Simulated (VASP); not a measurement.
# Si (Fd-3m) in VASP: single point with PBE

Aim: the single point of Si with PBE.

Program: VASP 6.6.1. These are calculated values, not measurements. Logs are shortened: lines on timing, memory, paths and dates and some standing lists are left out, and cuts for length are marked.

### Step 1. The cell of the first run

Symmetry: Fd-3m, No. 227, cubic system. Conventional cell: a = 5.470 Å, b = 5.470 Å, c = 5.470 Å, α = 90.00°, β = 90.00°, γ = 90.00°. Si (site symmetry -43m) has 4 Si at 2.37 Å within 3.1 Å.

### Step 2. Single point, PBE

INCAR

```
ALGO = Normal ; EDIFF = 1E-6
ENCUT = 500 ; GGA = PE
GGA_COMPAT = F ; ISIF = 2
ISMEAR = 0 ; LASPH = T
LCHARG = T ; LELF = T
LREAL = F ; LVHAR = T
LWAVE = F ; NBANDS = 11
NELM = 120 ; PREC = Accurate
SIGMA = 0.02
```

KPOINTS

```
k-points
0
Gamma
  12 12 12
```

POSCAR

```
Si
1.0
    0.0000000000      2.7351124801      2.7351124801
    2.7351124801      0.0000000000      2.7351124801
    2.7351124801      2.7351124801      0.0000000000
Si
2
Direct
    0.0000000000      0.0000000000      0.0000000000
    0.2500000000      0.2500000000      0.2500000000
```

Potentials or basis: VASP PAW PBE potentials, release 64 (Si).

Command:

```bash
$ cat potpaw_PBE.64/Si/POTCAR > POTCAR
$ mpirun -np 1 vasp_std > vasp.out
```

OUTCAR:

```text
EDIFF = 1E-6
   ENCUT = 500
   GGA = PE
   ISIF = 2
   ISMEAR = 0
   LASPH = T
   LREAL = F
   NELM = 120
   PREC = Accurate

 ion  position               nearest neighbor table
   1  0.000  0.000  0.000-   2 2.37   2 2.37   2 2.37   2 2.37
   2  0.250  0.250  0.250-   1 2.37   1 2.37   1 2.37   1 2.37

  LATTYP: Found a face centered cubic cell.
 ALAT       =     5.4702249602

  Lattice vectors:

 A1 = (   0.0000000000,   2.7351124801,   2.7351124801)
 A2 = (   2.7351124801,   0.0000000000,   2.7351124801)
 A3 = (   2.7351124801,   2.7351124801,   0.0000000000)

Analysis of symmetry for initial positions (statically):
=====================================================================
 Subroutine PRICEL returns:
 Original cell was already a primitive cell.

 Routine SETGRP: Setting up the symmetry group for a
 face centered cubic supercell.

 Subroutine GETGRP returns: Found 48 space group operations
 (whereof 24 operations were pure point group operations)
 out of a pool of 48 trial point group operations.

The static configuration has the point symmetry T_d .
 The point group associated with its full space group is O_h .

Analysis of symmetry for dynamics (positions and initial velocities):
=====================================================================
 Subroutine PRICEL returns:
 Original cell was already a primitive cell.

 Routine SETGRP: Setting up the symmetry group for a
 face centered cubic supercell.

 Subroutine GETGRP returns: Found 48 space group operations
 (whereof 24 operations were pure point group operations)
 out of a pool of 48 trial point group operations.

The dynamic configuration has the point symmetry T_d .
 The point group associated with its full space group is O_h .

 Subroutine INISYM returns: Found 48 space group operations
 (whereof 24 operations are pure point group operations),
 and found     1 'primitive' translations

----------------------------------------------------------------------------------------

                                     Primitive cell

  volume of cell :      40.9219

  direct lattice vectors                    reciprocal lattice vectors
     0.000000000  2.735112480  2.735112480    -0.182807838  0.182807838  0.182807838
     2.735112480  0.000000000  2.735112480     0.182807838 -0.182807838  0.182807838
     2.735112480  2.735112480  0.000000000     0.182807838  0.182807838 -0.182807838

  length of vectors
     3.868033164  3.868033164  3.868033164     0.316632464  0.316632464  0.316632464

  position of ions in fractional coordinates (direct lattice)
     0.000000000  0.000000000  0.000000000
     0.250000000  0.250000000  0.250000000

  ion indices of the primitive-cell ions
   primitive index   ion index
                 1           1
                 2           2

----------------------------------------------------------------------------------------

 KPOINTS: k-points

Automatic generation of k-mesh.
 Grid dimensions read from file:
 generate k-points for:   12   12   12

 Generating k-lattice:

  Cartesian coordinates                     Fractional coordinates (reciprocal lattice)
    -0.015233987  0.015233987  0.015233987     0.083333333  0.000000000  0.000000000
     0.015233987 -0.015233987  0.015233987     0.000000000  0.083333333  0.000000000
     0.015233987  0.015233987 -0.015233987     0.000000000  0.000000000  0.083333333

  Length of vectors
     0.026386039  0.026386039  0.026386039

  Shift w.r.t. Gamma in fractional coordinates (k-lattice)
     0.000000000  0.000000000  0.000000000

 Subroutine IBZKPT returns following result:
 ===========================================

 Found     72 irreducible k-points:

 Following reciprocal coordinates:
            Coordinates               Weight
  0.000000  0.000000  0.000000      1.000000
  0.083333  0.000000  0.000000      8.000000
  0.166667  0.000000  0.000000      8.000000
  0.250000  0.000000  0.000000      8.000000
  0.333333  0.000000  0.000000      8.000000
  0.416667  0.000000  0.000000      8.000000
[... 16 lines left out ...]
  0.500000  0.166667  0.000000     24.000000
 -0.416667  0.166667  0.000000     24.000000
 [... further k-points ...]
   k-points           NKPTS =     72   k-points in BZ     NKDIM =     72   number of bands    NBANDS=     11
   number of dos      NEDOS =    301   number of ions     NIONS =      2
   total plane-waves  NPLWV =  21952
   dimension x,y,z NGX =    28 NGY =   28 NGZ =   28
   dimension x,y,z NGXF=    56 NGYF=   56 NGZF=   56
   ions per type =               2
   NGX,Y,Z   is equivalent  to a cutoff of  12.03, 12.03, 12.03 a.u.
   NGXF,Y,Z  is equivalent  to a cutoff of  24.07, 24.07, 24.07 a.u.
 SYSTEM =  unknown system
   PREC   = accura    normal or accurate (medium, high low for compatibility)
   ISTART =      0    job   : 0-new  1-cont  2-samecut
   ICHARG =      2    charge: 1-file 2-atom 10-const
   ISPIN  =      1    spin polarized calculation?
   LNONCOLLINEAR =      F non collinear calculations
   LSORBIT =      F    spin-orbit coupling
   LASPH  =      T    aspherical Exc in radial PAW
   ENCUT  =  500.0 eV  36.75 Ry    6.06 a.u.   7.05  7.05  7.05*2*pi/ulx,y,z
   NELM   =    120;   NELMIN=  2; NELMDL= -5     # of ELM steps
   EDIFF  = 0.1E-05   stopping-criterion for ELM
   LREAL  =      F    real-space projection
[... 7 lines left out ...]
   TEBEG  =    0.0;   TEEND  =   0.0 temperature during run
   PSTRESS=    0.0 pullay stress
   NELECT =       8.0000    total number of electrons
   NUPDOWN=      -1.0000    fix difference up-down
   EMIN   =  10.00;   EMAX   =-10.00  energy-range for DOS
   EFERMI =   0.00;   METHOD = LEGACY
   ISMEAR =     0;   SIGMA  =   0.02  broadening in eV -4-tet -1-fermi 0-gaus
   EFERMI_NEDOS =   21; number of points for ismear=-14 and -15
   IALGO  =     38    algorithm
   IMIX   =      4    mixing-type and parameters
     AMIX     =   0.40;   BMIX     =  1.00
     AMIX_MAG =   1.60;   BMIX_MAG =  1.00
  volume/ion in A,a.u.               =      20.46       138.08
  Fermi-wavevector in a.u.,A,eV,Ry     =   0.950137  1.795499 12.282804  0.902761
  Thomas-Fermi vector in A             =   2.078486
   LORBIT       =      0    0 simple, 1 ext, 2 COOP (PROOUT), +10 PAW based schemes
   GGA     = PE    functional components
   LHFCALC =     F    Hartree Fock is set to
   AEXX    =    0.0000 exact exchange contribution
   IVDW    =     0    specifies the selected vdW correction
   LEPSILON=     F    determine dielectric tensor
   LRPA    =     F    only Hartree local field effects (RPA)
 non-spin polarized calculation
 Gauss-broadening in eV      SIGMA  =   0.02
  energy-cutoff  :      500.00
  volume of cell :       40.92
 maximum number of plane-waves:      1056
   NGX = 15   NGY = 15   NGZ = 15

 number of electron       8.0000000 magnetization

 Free energy of the ion-electron system (eV)
  ---------------------------------------------------
  ext. energy  EPLUGINS =         0.00000000
  ---------------------------------------------------
  free energy    TOTEN  =       -10.84975717 eV

  energy without entropy =      -10.84975717  energy(sigma->0) =      -10.84975717

 E-fermi :   5.6865     XC(G=0):  -9.3244

 val. band max:        5.6075144732   @ k =   0.0000   0.0000   0.0000
 cond. band min:       6.2192407083   @ k =   0.4167   0.4167   0.0000
 fundamental gap:      0.6117262350
 Fermi energy:         5.6864841154

 k-point     1 :       0.0000    0.0000    0.0000
  band No.  band energies     occupation
      1      -6.2015      2.00000
      2       5.6075      2.00000
      3       5.6075      2.00000
      4       5.6075      2.00000
      5       8.1643      0.00000
      6       8.1643      0.00000
      7       8.1643      0.00000
      8       8.7320      0.00000
      9      13.3165      0.00000
     10      13.3165      0.00000
     11      13.4815      0.00000

 k-point     2 :       0.0833    0.0000    0.0000
  band No.  band energies     occupation
      1      -6.1122      2.00000
      2       4.7499      2.00000
      3       5.4674      2.00000
      4       5.4674      2.00000
      5       8.1701      0.00000
      6       8.3707      0.00000
      7       8.3707      0.00000
      8       9.4365      0.00000
      9      13.0528      0.00000
     10      13.0528      0.00000
     11      13.8604      0.00000

 k-point     3 :       0.1667    0.0000    0.0000
  band No.  band energies     occupation
      1      -5.8471      2.00000
      2       3.2451      2.00000
      3       5.1672      2.00000
      4       5.1672      2.00000
      5       7.8907      0.00000
      6       8.7992      0.00000
      7       8.7992      0.00000
      8      10.8790      0.00000
      9      12.6929      0.00000
     10      12.6929      0.00000
     11      14.6047      0.00000

 k-point     4 :       0.2500    0.0000    0.0000
  band No.  band energies     occupation
      1      -5.4172      2.00000
      2       1.7228      2.00000
      3       4.8631      2.00000
      4       4.8631      2.00000
      5       7.5642      0.00000
      6       9.0972      0.00000
      7       9.0972      0.00000
      8      12.3520      0.00000
      9      12.7947      0.00000
     10      12.7947      0.00000
     11      14.5348      0.00000
[... 239 lines left out ...]
 k-point    22 :       0.4167    0.1667    0.0000
  band No.  band energies     occupation
      1      -4.3327      2.00000
      2      -0.0022      2.00000
      3       3.2159      2.00000
      4       3.8169      2.00000
      5       7.6202      0.00000
      6       9.7970      0.00000
      7      10.4738      0.00000
      8      10.6303      0.00000
      9      15.4356      0.00000
     10      15.7284      0.00000
     11      16.2498      0.00000

 k-point    23 :       0.5000    0.1667    0.0000
  band No.  band energies     occupation
      1      -3.7653      2.00000
      2      -0.9132      2.00000
      3       2.8780      2.00000
      4       3.8684      2.00000
      5       7.6473      0.00000
      6       9.6670      0.00000
      7      10.2116      0.00000
      8      11.9702      0.00000
      9      14.9543      0.00000
     10      16.0105      0.00000
     11      17.2471      0.00000

 k-point    24 :      -0.4167    0.1667    0.0000
  band No.  band energies     occupation
      1      -3.6549      2.00000
      2      -1.0679      2.00000
      3       2.6700      2.00000
      4       4.0475      2.00000
      5       7.7823      0.00000
      6       9.6269      0.00000
      7       9.9898      0.00000
      8      13.5013      0.00000
      9      14.0664      0.00000
     10      14.3403      0.00000
     11      16.6728      0.00000

 [... further k-points ...]

------------------------ aborting loop because EDIFF is reached ----------------------------------------

  FORCE on cell =-STRESS in cart. coord.  units (eV):
  Direction    XX          YY          ZZ          XY          YZ          ZX
  --------------------------------------------------------------------------------------
  -------------------------------------------------------------------------------------
  Total       -0.0194109     -0.0194109     -0.0194109      0.0000000     -0.0000000     -0.0000000
  in kB       -0.7599769     -0.7599769     -0.7599769      0.0000000     -0.0000000     -0.0000000
  external PRESSURE =      -0.7599769 kB  Pullay stress =       0.0000000 kB

 VOLUME and BASIS-vectors are now :
 -----------------------------------------------------------------------------
  energy-cutoff  :      500.00
  volume of cell :       40.92
      direct lattice vectors                 reciprocal lattice vectors
     0.000000000  2.735112480  2.735112480    -0.182807838  0.182807838  0.182807838
     2.735112480  0.000000000  2.735112480     0.182807838 -0.182807838  0.182807838
     2.735112480  2.735112480  0.000000000     0.182807838  0.182807838 -0.182807838

 POSITION                                       TOTAL-FORCE (eV/Angst)
 -----------------------------------------------------------------------------------
      0.00000      0.00000      0.00000         0.000000     -0.000000      0.000000
      1.36756      1.36756      1.36756        -0.000000      0.000000     -0.000000
 -----------------------------------------------------------------------------------
    total drift:                                0.000000      0.000000     -0.000000

  FREE ENERGIE OF THE ION-ELECTRON SYSTEM (eV)
  ---------------------------------------------------
  free  energy   TOTEN  =       -10.8497571723 eV

  energy  without entropy=      -10.8497571723  energy(sigma->0) =      -10.84975717
```

Run time: 19 s. Hardware: 1 thread of Intel Xeon 8481C, shared host; peak memory 0.16 GiB.

Results:

* Free energy: -10.8498 eV
* Pressure: -0.1 GPa
* Band gap on the k mesh: 0.61 eV (least direct gap 2.56 eV)

Levels at points of the mesh, in eV from the valence-band top:
| k point | band 1 | band 2 | band 3 | band 4 | band 5 | band 6 | band 7 | band 8 |
| --- | --- | --- | --- | --- | --- | --- | --- | --- |
| (0.00, 0.00, 0.00) | -11.81 | 0.00 | 0.00 | 0.00 | 2.56 | 2.56 | 2.56 | 3.12 |
| (0.50, 0.00, 0.00) | -9.53 | -6.86 | -1.18 | -1.18 | 1.46 | 3.35 | 3.35 | 7.70 |
| (0.50, 0.50, 0.00) | -7.74 | -7.74 | -2.79 | -2.79 | 0.75 | 0.75 | 9.93 | 9.93 |

A k mesh can miss the band edges. Expect the measured gap to be larger: semilocal functionals such as PBE lack the derivative discontinuity.
